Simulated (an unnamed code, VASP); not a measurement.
**BeGa2C2 in VASP and in the unnamed code**

```
Be Ga C
1.0
    -1.94499    1.94499    3.75294
     1.94499   -1.94499    3.75294
     1.94499    1.94499   -3.75294
Be Ga C
1 2 2
Direct
  0.00000 0.00000 0.00000
  0.25000 0.75000 0.50000
  0.75000 0.25000 0.50000
  0.59777 0.59777 0.00000
  0.40223 0.40223 0.00000
```

Change from the starting cell: species swapped into the LaSi2Pt2 type (I4/mmm, No. 139).

Alike in both runs: functional PBE; k mesh 6 × 6 × 6; occupations gaussian, width 0.1 eV; no spin polarisation.

The unnamed code relaxed the structure, and its values are those at the end. VASP's run is a single point on that final structure, the one shown.

|  | VASP | unnamed code |
| --- | --- | --- |
| version | VASP 6.6.1 | unnamed code |
| potentials or method | VASP PAW PBE potentials, release 64 (Be, Ga_d, C) | scalar-relativistic, plane waves, PAW |
| plane-wave cutoff (eV) | 520 | 420 |
| valence electrons in the cell | 36 | 36 |

The unnamed code gave:

| Quantity | Value |
| --- | --- |
| gap on the k mesh at the Fermi level (eV) | none |
| pressure (GPa) | 0.0 |
| rms of the force components (eV/Å) | 0.007 |

Task: What did VASP give for the same quantities?

Result: gap on the k mesh at the Fermi level (eV): none; pressure (GPa): 0.3; rms of the force components (eV/Å): 0.003.

A gap of «none» marks a metal or a gap that the smearing closes. With one functional, cell and mesh, what is left measures potentials, basis and numerics.

The k mesh is coarse, so the values compare programs but aren't converged.

Time and hardware:

- unnamed code: 33 s of wall time on 1 thread of an Intel Xeon Platinum 8259CL (Skylake/Cascade Lake), started by `dft run input.yaml --threads 1 --pin off --max-ram 2560MiB --backend cpu --events-out ev --progress --plain --runs-dir out`.

Each run was timed once on a host shared with other jobs, which can slow it. The unnamed code's time covers its whole relaxation, of 9 steps. The unnamed code was a development build. These times show the scale of the cost.
